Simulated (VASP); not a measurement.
Runs of VASP 6.6.1 on GeCl2. The structure is that of space group Fm-3m (No. 225), or close to it. The cells are those of the table. 

```tsv
task	level	spin	cell	cutoff (eV)	smearing	gap on the mesh (eV)	pressure (GPa)
single point	r2SCAN	off	a = 4.681 Å, angles 60.0°, 3 atoms	550	gaussian 0.02 eV	2.94	(b)
relaxation of cell and atoms	PBE	off	relaxed from a = 4.681 Å, angles 60.0°, 3 atoms	500	gaussian 0.01 eV	(a)	0.0
single point	PBE	non-collinear, zero start, SOC	a = 4.727 Å, angles 60.0°, 3 atoms	500	gaussian 0.02 eV	-	-1.3
single point	PBE+D3(BJ)	off	a = 4.832 Å, angles 60.0°, 3 atoms	500	gaussian 0.02 eV	2.69	-4.2
```

Alike in all rows: potentials or basis VASP PAW PBE potentials, release 64 (Ge_d, Cl); k mesh 6 × 6 × 6.

Question: Estimate the missing entries.

Answer: (a) 2.67; (b) -1.0.

Caveats: the PAW data sets were made with another functional, which shifts forces and pressure a little (at least some runs); three body term missing (at least some runs); the cell stands under tension (at least some runs).

A k mesh can miss the band edges, and rows without SOC leave out spin-orbit coupling on Ge.

Wall times with 3 atoms in the input: PBE+D3(BJ) single point, 28 s; PBE cell relaxation, 50 s; r2SCAN single point, 2.4 min; PBE single point with spin-orbit coupling, 2.7 min. They ran on one MPI rank of AMD EPYC (Zen 3) or Intel Xeon (Emerald Rapids). Each time covers all that its run computed. The hosts were shared, so the times are rough.
